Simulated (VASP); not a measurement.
Set up this calculation in VASP 6.6.1, as the native input.

| Item | Value |
| --- | --- |
| Task | single point |
| Functional | BLYP |
| Potentials or basis | VASP PAW PBE potentials, release 64 (Fe) |
| Cutoff | 520 eV |
| k mesh | 16 × 16 × 9 |
| Occupations | fermi-dirac, width 0.1 eV |
| Spin | no spin polarisation |
| Dipole correction | no |
| Further INCAR settings | ALGO = Normal; EDIFF = 1e-07; NBANDS = 15 |

The structure of Fe lies in POSCAR:

```
Fe
1.0
    2.5293655940      0.0000000000      0.0000000000
   -1.2646827970      2.1904948598      0.0000000000
    0.0000000000      0.0000000000      3.9888660711
Fe
2
Direct
    0.3333333333      0.6666666667      0.2500000000
    0.6666666667      0.3333333333      0.7500000000
```

This isn't the form of Fe at room conditions, which is bcc.

One way to write it, as run:

INCAR

```
SYSTEM = Fe
  AGGAC = 1.0
  AGGAX = 1.0
  ALDAC = 0.0
  ALDAX = 1.0
  ALGO = Normal
  EDIFF = 1E-7
  ENCUT = 520
  GGA = B5
  ISIF = 2
  ISMEAR = -1
  LASPH = .TRUE.
  LCHARG = .FALSE.
  LREAL = .FALSE.
  LWAVE = .FALSE.
  NBANDS = 15
  NELM = 80
  PREC = Accurate
  SIGMA = 0.1
```

KPOINTS

```
k-points
0
G
  16 16 9
  0 0 0
```

Potentials or basis: VASP PAW PBE potentials, release 64 (Fe).

The run is started by

```console
$ cat potpaw_PBE.64/Fe/POTCAR > POTCAR
$ mpirun -np 1 vasp_std > vasp.out
```

It gave:

```yaml
Pressure: -9.0 GPa
Band_gap_on_the_k_mesh: zero (bands 8 and 9 overlap by 1.66 eV)
```

Caveat: the cell stands under tension; the PAW data sets were made with another functional, which shifts forces and pressure a little; the run has no spin polarisation.

Run time: 31 s on 1 thread of Intel(R) Xeon(R) 6975P-C (Granite Rapids) (shared host), peak memory 0.16 GiB.
